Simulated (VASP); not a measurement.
# Bi (R-3m) in VASP: single point with r2SCAN

Aim: the single point of Bi with r2SCAN.

All numbers are computed with VASP 6.6.1; they aren't measurements. Logs are shortened: lines on timing, memory, paths and dates and some standing lists are left out, and cuts for length are marked.

**1. The cell of the first run**

It takes space group R-3m (No. 166, trigonal). Conventional cell: a = 4.533 Å, b = 4.533 Å, c = 12.382 Å, α = 90.00°, β = 90.00°, γ = 120.00°. Within 4.0 Å of Bi (site symmetry 3m) lie 6 Bi at 3.07 to 3.63 Å.

**2. Single point, r2SCAN**

POSCAR reads:

```
Bi
1.0
    2.2665342131      1.3085841380      4.1273777973
   -2.2665342131      1.3085841380      4.1273777973
    0.0000000000     -2.6171682761      4.1273777972
Bi
2
Direct
    0.2315718056      0.2315718056      0.2315718056
    0.7684281944      0.7684281944      0.7684281944
```

INCAR.step1 reads:

```
SYSTEM = Bi
PREC = Accurate
ENCUT = 520
ISMEAR = 0
SIGMA = 0.1
LREAL = .False.
LASPH = .True.
NELM = 60
NBANDS = 22
GGA = PE
ALGO = Normal
EDIFF = 1E-4
LWAVE = .True.
LCHARG = .False.
```

INCAR.step2 reads:

```
SYSTEM = Bi
PREC = Accurate
ENCUT = 520
EDIFF = 1E-6
ISMEAR = 0
SIGMA = 0.1
LREAL = .False.
LASPH = .True.
NELM = 60
ALGO = Normal
ISIF = 2
LWAVE = .False.
LCHARG = .False.
METAGGA = R2SCAN
LMIXTAU = .True.
NBANDS = 22
ISTART = 1
```

KPOINTS reads:

```
Automatic mesh
0
Gamma
  12 12 12
  0 0 0
```

Potentials or basis: VASP PAW PBE potentials, release 64 (Bi_d).

Started as:

```bash
$ cat potpaw_PBE.64/Bi_d/POTCAR > POTCAR
$ cp INCAR.step1 INCAR
$ mpirun -np 1 vasp_std > vasp.out
$ cp INCAR.step2 INCAR
$ mpirun -np 1 vasp_std > vasp.out
```

OUTCAR:

```text
SYSTEM = Bi
   PREC = Accurate
   ENCUT = 520
   EDIFF = 1E-6
   ISMEAR = 0
   LREAL = .False.
   LASPH = .True.
   NELM = 60
   ISIF = 2
   METAGGA = R2SCAN
   ISTART = 1

 ion  position               nearest neighbor table
   1  0.232  0.232  0.232-   2 3.07   2 3.07   2 3.07   2 3.63   2 3.63   2 3.63
   2  0.768  0.768  0.768-   1 3.07   1 3.07   1 3.07   1 3.63   1 3.63   1 3.63

  LATTYP: Found a trigonal (rhomboedric) cell.
 ALAT       =     4.8872095583
 COS(alpha) =     0.5698374175

  Lattice vectors:

 A1 = (   2.2665342131,   1.3085841380,   4.1273777973)
 A2 = (  -2.2665342131,   1.3085841380,   4.1273777973)
 A3 = (   0.0000000000,  -2.6171682761,   4.1273777972)

Analysis of symmetry for initial positions (statically):
=====================================================================
 Subroutine PRICEL returns:
 Original cell was already a primitive cell.

 Routine SETGRP: Setting up the symmetry group for a
 trigonal (rhombohedral) supercell.

 Subroutine GETGRP returns: Found 12 space group operations
 (whereof 12 operations were pure point group operations)
 out of a pool of 12 trial point group operations.

The static configuration has the point symmetry D_3d.

Analysis of symmetry for dynamics (positions and initial velocities):
=====================================================================
 Subroutine PRICEL returns:
 Original cell was already a primitive cell.

 Routine SETGRP: Setting up the symmetry group for a
 trigonal (rhombohedral) supercell.

 Subroutine GETGRP returns: Found 12 space group operations
 (whereof 12 operations were pure point group operations)
 out of a pool of 12 trial point group operations.

The dynamic configuration has the point symmetry D_3d.

 Subroutine INISYM returns: Found 12 space group operations
 (whereof 12 operations are pure point group operations),
 and found     1 'primitive' translations

----------------------------------------------------------------------------------------

                                     Primitive cell

  volume of cell :      73.4496

  direct lattice vectors                    reciprocal lattice vectors
     2.266534213  1.308584138  4.127377797     0.220601126  0.127364120  0.080761527
    -2.266534213  1.308584138  4.127377797    -0.220601126  0.127364120  0.080761527
     0.000000000 -2.617168276  4.127377797     0.000000000 -0.254728239  0.080761527

  length of vectors
     4.887209558  4.887209558  4.887209558     0.267224438  0.267224438  0.267224438

  position of ions in fractional coordinates (direct lattice)
     0.231571806  0.231571806  0.231571806
     0.768428194  0.768428194  0.768428194

  ion indices of the primitive-cell ions
   primitive index   ion index
                 1           1
                 2           2

----------------------------------------------------------------------------------------

 KPOINTS: Automatic mesh

Automatic generation of k-mesh.
 Grid dimensions read from file:
 generate k-points for:   12   12   12

 Generating k-lattice:

  Cartesian coordinates                     Fractional coordinates (reciprocal lattice)
     0.018383427  0.010613677  0.006730127     0.083333333  0.000000000  0.000000000
    -0.018383427  0.010613677  0.006730127     0.000000000  0.083333333  0.000000000
     0.000000000 -0.021227353  0.006730127    -0.000000000 -0.000000000  0.083333333

  Length of vectors
     0.022268703  0.022268703  0.022268703

  Shift w.r.t. Gamma in fractional coordinates (k-lattice)
     0.000000000  0.000000000  0.000000000

 Subroutine IBZKPT returns following result:
 ===========================================

 Found    189 irreducible k-points:

 Following reciprocal coordinates:
            Coordinates               Weight
  0.000000  0.000000  0.000000      1.000000
  0.083333 -0.000000  0.000000      6.000000
  0.166667 -0.000000  0.000000      6.000000
  0.250000  0.000000  0.000000      6.000000
  0.333333  0.000000  0.000000      6.000000
  0.416667 -0.000000  0.000000      6.000000
[... 16 lines left out ...]
  0.500000  0.166667  0.000000     12.000000
 -0.416667  0.166667  0.000000     12.000000
 [... further k-points ...]
   k-points           NKPTS =    189   k-points in BZ     NKDIM =    189   number of bands    NBANDS=     22
   number of dos      NEDOS =    301   number of ions     NIONS =      2
   total plane-waves  NPLWV =  46656
   dimension x,y,z NGX =    36 NGY =   36 NGZ =   36
   dimension x,y,z NGXF=    72 NGYF=   72 NGZF=   72
   ions per type =               2
   NGX,Y,Z   is equivalent  to a cutoff of  12.25, 12.25, 12.25 a.u.
   NGXF,Y,Z  is equivalent  to a cutoff of  24.49, 24.49, 24.49 a.u.
 SYSTEM =  Bi
   PREC   = accura    normal or accurate (medium, high low for compatibility)
   ISTART =      1    job   : 0-new  1-cont  2-samecut
   ICHARG =      0    charge: 1-file 2-atom 10-const
   ISPIN  =      1    spin polarized calculation?
   LNONCOLLINEAR =      F non collinear calculations
   LSORBIT =      F    spin-orbit coupling
   LASPH  =      T    aspherical Exc in radial PAW
   ENCUT  =  520.0 eV  38.22 Ry    6.18 a.u.   9.09  9.09  9.09*2*pi/ulx,y,z
   NELM   =     60;   NELMIN=  2; NELMDL=  0     # of ELM steps
   EDIFF  = 0.1E-05   stopping-criterion for ELM
   LREAL  =      F    real-space projection
   EDIFFG = 0.1E-04   stopping-criterion for IOM
   NSW    =      0    number of steps for IOM
   IBRION =     -1    ionic relax: 0-MD 1-quasi-New 2-CG
   NFREE  =      0    steps in history (QN), initial steepest desc. (CG)
   ISIF   =      2    stress and relaxation
   ISYM   =      2    0-nonsym 1-usesym 2-fastsym
   POTIM  = 0.5000    time-step for ionic-motion
   TEBEG  =    0.0;   TEEND  =   0.0 temperature during run
   PSTRESS=    0.0 pullay stress
   NELECT =      30.0000    total number of electrons
   NUPDOWN=      -1.0000    fix difference up-down
   EMIN   =  10.00;   EMAX   =-10.00  energy-range for DOS
   EFERMI =   0.00;   METHOD = LEGACY
   ISMEAR =     0;   SIGMA  =   0.10  broadening in eV -4-tet -1-fermi 0-gaus
   EFERMI_NEDOS =   21; number of points for ismear=-14 and -15
   IALGO  =     38    algorithm
   IMIX   =      4    mixing-type and parameters
     AMIX     =   0.40;   BMIX     =  1.00
     AMIX_MAG =   1.60;   BMIX_MAG =  1.00
  volume/ion in A,a.u.               =      36.72       247.83
  Fermi-wavevector in a.u.,A,eV,Ry     =   1.214653  2.295361 20.073779  1.475381
  Thomas-Fermi vector in A             =   2.350065
   LORBIT       =      0    0 simple, 1 ext, 2 COOP (PROOUT), +10 PAW based schemes
   METAGGA = R2SCAN    functional components
   LHFCALC =     F    Hartree Fock is set to
   AEXX    =    0.0000 exact exchange contribution
   IVDW    =     0    specifies the selected vdW correction
   LEPSILON=     F    determine dielectric tensor
   LRPA    =     F    only Hartree local field effects (RPA)
 non-spin polarized calculation
 Gauss-broadening in eV      SIGMA  =   0.10
  energy-cutoff  :      520.00
  volume of cell :       73.45
 maximum number of plane-waves:      2013
   NGX = 19   NGY = 19   NGZ = 19

 number of electron      30.0000002 magnetization

 Free energy of the ion-electron system (eV)
  ---------------------------------------------------
  ext. energy  EPLUGINS =         0.00000000
  ---------------------------------------------------
  free energy    TOTEN  =      -117.00380235 eV

  energy without entropy =     -117.00282063  energy(sigma->0) =     -117.00331149

 E-fermi :   5.8339     XC(G=0):  -9.9627

 val. band max:        5.8332352274   @ k =  -0.4167   0.5000   0.4167
 cond. band min:       5.9287144425   @ k =   0.4167  -0.0000   0.0000
 fundamental gap:      0.0954792151
 Fermi energy:         5.8339089972

 k-point     1 :       0.0000    0.0000    0.0000
  band No.  band energies     occupation
      1     -17.8018      2.00000
      2     -17.8018      2.00000
      3     -17.6474      2.00000
      4     -17.6474      2.00000
      5     -17.6254      2.00000
      6     -17.4551      2.00000
[... 14 lines left out ...]
     21      12.2107      0.00000
     22      12.2980      0.00000

 k-point     2 :       0.0833   -0.0000    0.0000
  band No.  band energies     occupation
      1     -17.7976      2.00000
      2     -17.7954      2.00000
      3     -17.6455      2.00000
      4     -17.6433      2.00000
      5     -17.6222      2.00000
      6     -17.4582      2.00000
[... 14 lines left out ...]
     21      12.2517      0.00000
     22      12.8898      0.00000

 k-point     3 :       0.1667   -0.0000    0.0000
  band No.  band energies     occupation
      1     -17.7855      2.00000
      2     -17.7766      2.00000
      3     -17.6406      2.00000
      4     -17.6315      2.00000
      5     -17.6124      2.00000
      6     -17.4688      2.00000
[... 14 lines left out ...]
     21      12.5161      0.00000
     22      14.1172      0.00000

 k-point     4 :       0.2500    0.0000    0.0000
  band No.  band energies     occupation
      1     -17.7676      2.00000
      2     -17.7468      2.00000
      3     -17.6348      2.00000
      4     -17.6134      2.00000
      5     -17.5956      2.00000
      6     -17.4877      2.00000
[... 14 lines left out ...]
     21      13.0975      0.00000
     22      15.5726      0.00000

 k-point     5 :       0.3333    0.0000    0.0000
  band No.  band energies     occupation
      1     -17.7475      2.00000
      2     -17.7083      2.00000
      3     -17.6293      2.00000
      4     -17.5908      2.00000
      5     -17.5742      2.00000
      6     -17.5136      2.00000
[... 14 lines left out ...]
     21      13.9548      0.00000
     22      16.2186      0.00000

 k-point     6 :       0.4167   -0.0000    0.0000
  band No.  band energies     occupation
      1     -17.7310      2.00000
      2     -17.6660      2.00000
      3     -17.6251      2.00000
      4     -17.5665      2.00000
      5     -17.5655      2.00000
      6     -17.5289      2.00000
[... 14 lines left out ...]
     21      15.0193      0.00000
     22      15.1159      0.00000

 k-point     7 :       0.5000    0.0000    0.0000
  band No.  band energies     occupation
      1     -17.7244      2.00000
      2     -17.6389      2.00000
      3     -17.6231      2.00000
      4     -17.5840      2.00000
      5     -17.5473      2.00000
      6     -17.5344      2.00000
[... 324 lines left out ...]
      6     -17.4858      2.00000
[... 14 lines left out ...]
     21      13.5446      0.00000
     22      13.9616      0.00000

 k-point    21 :       0.3333    0.1667    0.0000
  band No.  band energies     occupation
      1     -17.7772      2.00000
      2     -17.7059      2.00000
      3     -17.6326      2.00000
      4     -17.6113      2.00000
      5     -17.5760      2.00000
      6     -17.5068      2.00000
[... 14 lines left out ...]
     21      14.3797      0.00000
     22      15.0630      0.00000

 k-point    22 :       0.4167    0.1667    0.0000
  band No.  band energies     occupation
      1     -17.7586      2.00000
      2     -17.6768      2.00000
      3     -17.6169      2.00000
      4     -17.6064      2.00000
      5     -17.5533      2.00000
      6     -17.5314      2.00000
[... 14 lines left out ...]
     21      15.1566      0.00000
     22      15.5073      0.00000

 k-point    23 :       0.5000    0.1667    0.0000
  band No.  band energies     occupation
      1     -17.7443      2.00000
      2     -17.6475      2.00000
      3     -17.6115      2.00000
      4     -17.5892      2.00000
      5     -17.5572      2.00000
      6     -17.5303      2.00000
[... 14 lines left out ...]
     21      14.8776      0.00000
     22      15.6383      0.00000

 k-point    24 :      -0.4167    0.1667    0.0000
  band No.  band energies     occupation
      1     -17.7424      2.00000
      2     -17.6212      2.00000
      3     -17.6108      2.00000
      4     -17.5936      2.00000
      5     -17.5560      2.00000
      6     -17.5416      2.00000
[... 14 lines left out ...]
     21      14.3733      0.00000
     22      15.8346      0.00000

 [... further k-points ...]
[... 5 lines left out ...]
  --------------------------------------------------------------------------------------
  -------------------------------------------------------------------------------------
  Total       -0.0187385     -0.0187385     -0.0105033      0.0000000     -0.0000000      0.0000000
  in kB       -0.4087493     -0.4087493     -0.2291116      0.0000000     -0.0000000      0.0000000
  external PRESSURE =      -0.3488701 kB  Pullay stress =       0.0000000 kB

 VOLUME and BASIS-vectors are now :
 -----------------------------------------------------------------------------
  energy-cutoff  :      520.00
  volume of cell :       73.45
      direct lattice vectors                 reciprocal lattice vectors
     2.266534213  1.308584138  4.127377797     0.220601126  0.127364120  0.080761527
    -2.266534213  1.308584138  4.127377797    -0.220601126  0.127364120  0.080761527
     0.000000000 -2.617168276  4.127377797     0.000000000 -0.254728239  0.080761527

 POSITION                                       TOTAL-FORCE (eV/Angst)
 -----------------------------------------------------------------------------------
      0.00000     -0.00000      2.86735         0.000000     -0.000000      0.009493
      0.00000     -0.00000      9.51478         0.000000      0.000000     -0.009493
 -----------------------------------------------------------------------------------
    total drift:                                0.000000     -0.000000      0.000000

  FREE ENERGIE OF THE ION-ELECTRON SYSTEM (eV)
  ---------------------------------------------------
  free  energy   TOTEN  =      -117.0038023544 eV

  energy  without entropy=     -117.0028206254  energy(sigma->0) =     -117.00331149
```

Run time: 9.6 min. Hardware: 1 thread of Intel Xeon Platinum 8488C (Sapphire Rapids), shared host; peak memory 0.38 GiB.

Results:

- Free energy: -117.0038 eV
- Pressure: 0.0 GPa
- Largest force: 0.009 eV/Å
- Band gap on the k mesh: zero (bands 15 and 16 overlap by 0.10 eV)

Forces in eV/Å, atoms in the order of the input:
```
Bi   0.000  0.000  0.009
Bi   0.000  0.000 -0.009
```

Levels at points of the mesh, in eV from the Fermi level:
```csv
k point,band 12,band 13,band 14,band 15,band 16,band 17,band 18,band 19
"(0.00, 0.00, 0.00)",-7.84,-1.77,-1.24,-1.24,2.30,2.89,2.89,6.11
"(0.50, 0.00, 0.00)",-10.80,-1.81,-1.48,-0.40,-0.11,0.63,1.32,7.55
"(0.50, 0.50, 0.00)",-9.89,-4.67,-3.14,-2.90,2.49,4.83,5.68,6.57
"(0.50, 0.50, 0.50)",-10.09,-0.79,-0.71,-0.71,0.96,0.96,0.98,7.07
```

Caveat: the PAW data sets were made with another functional, which shifts forces and pressure a little; spin-orbit coupling is left out, which moves the levels of the heavy elements.

The gap in the log of VASP goes by the Fermi energy; the results here count the filled bands.